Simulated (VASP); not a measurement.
# Li3GeN2 (C2/m) in VASP: single point with PBE

Aim: the single point of Li3GeN2 with PBE.

Program: VASP 6.6.1. These are calculated values, not measurements. Logs are shortened: lines on timing, memory, paths and dates and some standing lists are left out, and cuts for length are marked.

**1. The cell of the first run**

The typed cell holds 6 atoms: a = 5.008 Å, b = 5.008 Å, c = 2.849 Å, α = 89.98°, β = 89.98°, γ = 119.89°.

The cell was generated, and may not be a known phase.

**2. Single point, PBE**

INCAR reads:

```
SYSTEM = Li3GeN2
PREC     = Accurate       ! precision mode
ENCUT    = 750            ! plane-wave cutoff, eV
EDIFF    = 1E-6           ! SCF threshold, eV
ISMEAR   = 0              ! smearing method
SIGMA    = 0.2            ! smearing width, eV
LREAL    = .False.        ! projectors in reciprocal space
LASPH    = .True.         ! aspherical terms in the spheres
NELM     = 120            ! most SCF steps
ALGO     = Normal         ! electronic algorithm
ISIF     = 2              ! what is computed and relaxed
LWAVE    = .False.        ! write WAVECAR
LCHARG   = .True.         ! write CHGCAR
GGA      = PE             ! functional
LELF     = .True.         ! ELF
LVHAR    = .True.       
NBANDS   = 26             ! bands
GGA_COMPAT= .False.
```

KPOINTS reads:

```
regular mesh
0
Gamma
  4 4 5
  0 0 0
```

POSCAR reads:

```
Li3GeN2
1.0
    2.5079856046     -4.3347781002      0.0273345716
    2.5079856046      4.3347781002      0.0273345716
   -0.0288861748      0.0000000000      2.8484814164
Li Ge N
3 1 2
Direct
    0.0000000000      0.5000000000      0.5000000000
    0.5000000000      0.0000000000      0.5000000000
    0.5000000000      0.5000000000      0.5000000000
    0.0000000000      0.0000000000      0.0000000000
    0.6669900858      0.3330099142      0.0000000000
    0.3330099142      0.6669900858      0.0000000000
```

Potentials or basis: VASP PAW PBE potentials, release 64 (Li_sv, Ge_d, N).

Command:

```bash
> cat potpaw_PBE.64/Li_sv/POTCAR potpaw_PBE.64/Ge_d/POTCAR potpaw_PBE.64/N/POTCAR > POTCAR
> mpirun -np 1 vasp_std > vasp.out
```

OUTCAR:

```text
SYSTEM = Li3GeN2
   PREC = Accurate
   ENCUT = 750
   EDIFF = 1E-6
   ISMEAR = 0
   LREAL = .False.
   LASPH = .True.
   NELM = 120
   ISIF = 2
   GGA = PE

 ion  position               nearest neighbor table
   1  0.000  0.500  0.500-   5 2.03   6 2.03   5 2.03   6 2.03   3 2.50   3 2.50   2 2.51   2 2.51

   2  0.500  0.000  0.500-   6 2.03   5 2.03   5 2.03   6 2.03   3 2.50   3 2.50   1 2.51   1 2.51

   3  0.500  0.500  0.500-   5 2.03   6 2.03   5 2.03   6 2.03   1 2.50   2 2.50   2 2.50   1 2.50

   4  0.000  0.000  0.000-
   5  0.667  0.333  0.000-   2 2.03   1 2.03   1 2.03   2 2.03   3 2.03   3 2.03
   6  0.333  0.667  0.000-   1 2.03   2 2.03   1 2.03   2 2.03   3 2.03   3 2.03

  LATTYP: Found a base centered monoclinic cell.
 ALAT       =     5.0162691202
 B/A-ratio  =     1.7282876960
 C/A-ratio  =     0.5678778013
 COS(beta)  =    -0.0007580272

  Lattice vectors:

 A1 = (  -2.5079856046,   4.3347781002,  -0.0273345716)
 A2 = (  -2.5079856046,  -4.3347781002,  -0.0273345716)
 A3 = (  -0.0288861748,   0.0000000000,   2.8484814164)

Analysis of symmetry for initial positions (statically):
=====================================================================
 Subroutine PRICEL returns:
 Original cell was already a primitive cell.

 Routine SETGRP: Setting up the symmetry group for a
 base centered monoclinic supercell.

 Subroutine GETGRP returns: Found  4 space group operations
 (whereof  4 operations were pure point group operations)
 out of a pool of  4 trial point group operations.

The static configuration has the point symmetry C_2h.

Analysis of symmetry for dynamics (positions and initial velocities):
=====================================================================
 Subroutine PRICEL returns:
 Original cell was already a primitive cell.

 Routine SETGRP: Setting up the symmetry group for a
 base centered monoclinic supercell.

 Subroutine GETGRP returns: Found  4 space group operations
 (whereof  4 operations were pure point group operations)
 out of a pool of  4 trial point group operations.

The dynamic configuration has the point symmetry C_2h.

 Subroutine INISYM returns: Found  4 space group operations
 (whereof  4 operations are pure point group operations),
 and found     1 'primitive' translations

----------------------------------------------------------------------------------------

                                     Primitive cell

  volume of cell :      61.9417

[... 95 lines left out ...]
   NELM   =    120;   NELMIN=  2; NELMDL= -5     # of ELM steps
   EDIFF  = 0.1E-05   stopping-criterion for ELM
   LREAL  =      F    real-space projection
   EDIFFG = 0.1E-04   stopping-criterion for IOM
   NSW    =      0    number of steps for IOM
   IBRION =     -1    ionic relax: 0-MD 1-quasi-New 2-CG
   NFREE  =      0    steps in history (QN), initial steepest desc. (CG)
   ISIF   =      2    stress and relaxation
   ISYM   =      2    0-nonsym 1-usesym 2-fastsym
   POTIM  = 0.5000    time-step for ionic-motion
   TEBEG  =    0.0;   TEEND  =   0.0 temperature during run
   PSTRESS=    0.0 pullay stress
   NELECT =      33.0000    total number of electrons
   NUPDOWN=      -1.0000    fix difference up-down
   EMIN   =  10.00;   EMAX   =-10.00  energy-range for DOS
   EFERMI =   0.00;   METHOD = LEGACY
   ISMEAR =     0;   SIGMA  =   0.20  broadening in eV -4-tet -1-fermi 0-gaus
   EFERMI_NEDOS =   21; number of points for ismear=-14 and -15
   IALGO  =     38    algorithm
   IMIX   =      4    mixing-type and parameters
     AMIX     =   0.40;   BMIX     =  1.00
     AMIX_MAG =   1.60;   BMIX_MAG =  1.00
  volume/ion in A,a.u.               =      10.32        69.67
  Fermi-wavevector in a.u.,A,eV,Ry     =   1.327145  2.507940 23.964130  1.761314
  Thomas-Fermi vector in A             =   2.456479
   LORBIT       =      0    0 simple, 1 ext, 2 COOP (PROOUT), +10 PAW based schemes
   GGA     = PE    functional components
   LHFCALC =     F    Hartree Fock is set to
   AEXX    =    0.0000 exact exchange contribution
   IVDW    =     0    specifies the selected vdW correction
   LEPSILON=     F    determine dielectric tensor
   LRPA    =     F    only Hartree local field effects (RPA)
 non-spin polarized calculation
 Gauss-broadening in eV      SIGMA  =   0.20
  energy-cutoff  :      750.00
  volume of cell :       61.94
 maximum number of plane-waves:      2915
 NGX is ok and might be reduce to    48

 number of electron      32.9999991 magnetization

 Free energy of the ion-electron system (eV)
  ---------------------------------------------------
  ext. energy  EPLUGINS =         0.00000000
  ---------------------------------------------------
  free energy    TOTEN  =       -25.41840476 eV

  energy without entropy =      -25.36275372  energy(sigma->0) =      -25.39057924

 E-fermi :   3.6208     XC(G=0): -10.4675

 val. band max:        3.6184586181   @ k =   0.0000   0.0000   0.0000
 cond. band min:       3.6988763651   @ k =   0.2500   0.2500   0.2000
 fundamental gap:      0.0804177470
 Fermi energy:         3.6208403086

 k-point     1 :       0.0000    0.0000    0.0000
  band No.  band energies     occupation
      1     -40.0830      2.00000
      2     -39.9956      2.00000
      3     -39.9917      2.00000
      4     -20.8018      2.00000
      5     -20.8017      2.00000
      6     -20.7811      2.00000
[... 685 lines left out ...]
     25      15.8685      0.00000
     26      16.4345      0.00000

 [... further k-points ...]
[... 5 lines left out ...]
  --------------------------------------------------------------------------------------
  -------------------------------------------------------------------------------------
  Total        0.1411072      0.0996892     -0.1007969      0.0000000      0.0000000     -0.0130401
  in kB        3.6498624      2.5785482     -2.6071996      0.0000000      0.0000000     -0.3372945
  external PRESSURE =       1.2070703 kB  Pullay stress =       0.0000000 kB

 VOLUME and BASIS-vectors are now :
 -----------------------------------------------------------------------------
  energy-cutoff  :      750.00
  volume of cell :       61.94
      direct lattice vectors                 reciprocal lattice vectors
     2.507985605 -4.334778100  0.027334572     0.199341153 -0.115346158  0.002021499
     2.507985605  4.334778100  0.027334572     0.199341153  0.115346158  0.002021499
    -0.028886175  0.000000000  2.848481416    -0.003825832  0.000000000  0.351025455

 POSITION                                       TOTAL-FORCE (eV/Angst)
 -----------------------------------------------------------------------------------
      1.23955      2.16739      1.43791         0.000000      0.000000     -0.000000
      1.23955     -2.16739      1.43791         0.000000      0.000000     -0.000000
      2.49354      0.00000      1.45158         0.000000      0.000000     -0.000000
      0.00000      0.00000      0.00000         0.000000      0.000000     -0.000000
      2.50799     -1.44773      0.02733        -0.000000     -0.004977      0.000000
      2.50799      1.44773      0.02733         0.000000      0.004977      0.000000
 -----------------------------------------------------------------------------------
    total drift:                               -0.000000     -0.000000      0.000000

  FREE ENERGIE OF THE ION-ELECTRON SYSTEM (eV)
  ---------------------------------------------------
  free  energy   TOTEN  =       -25.4184047578 eV

  energy  without entropy=      -25.3627537153  energy(sigma->0) =      -25.39057924
```

stdout:

```text
POSCAR found type information on POSCAR LiGeN
 POSCAR found :  3 types and       6 ions
 scaLAPACK will be used
 LDA part: xc-table for (Slater+PW92), standard interpolation
 POSCAR, INCAR and KPOINTS ok, starting setup
 FFT: planning ... GRIDC
 FFT: planning ... GRID_SOFT
 FFT: planning ... GRID
 WAVECAR not read
 entering main loop
```

It took 73 s on 1 thread of Intel Xeon (Emerald Rapids), shared host; peak memory 0.28 GiB.

Results:

| Quantity | Value |
| --- | --- |
| Free energy | -25.4184 eV |
| Pressure | 0.1 GPa |
| Largest force | 0.005 eV/Å |
| Band gap on the k mesh | zero (an odd number of electrons rules out a gap without spin polarisation) |

Forces in eV/Å, atoms in the order of the input:
```
Li   0.000  0.000  0.000
Li   0.000  0.000  0.000
Li   0.000  0.000  0.000
Ge   0.000  0.000  0.000
N    0.000 -0.005  0.000
N    0.000  0.005  0.000
```

Stress tensor (GPa, compression positive):
```
 0.36  0.00 -0.03
 0.00  0.26  0.00
-0.03  0.00 -0.26
```

Caveat: the k points lie up to 0.44 Å⁻¹ apart, too coarse for converged energies and pressures of a metal; an odd number of electrons without spin polarisation forces a metal; a magnetic or distorted state may lie lower.

The gap in the log of VASP goes by the Fermi energy; the results here count the filled bands.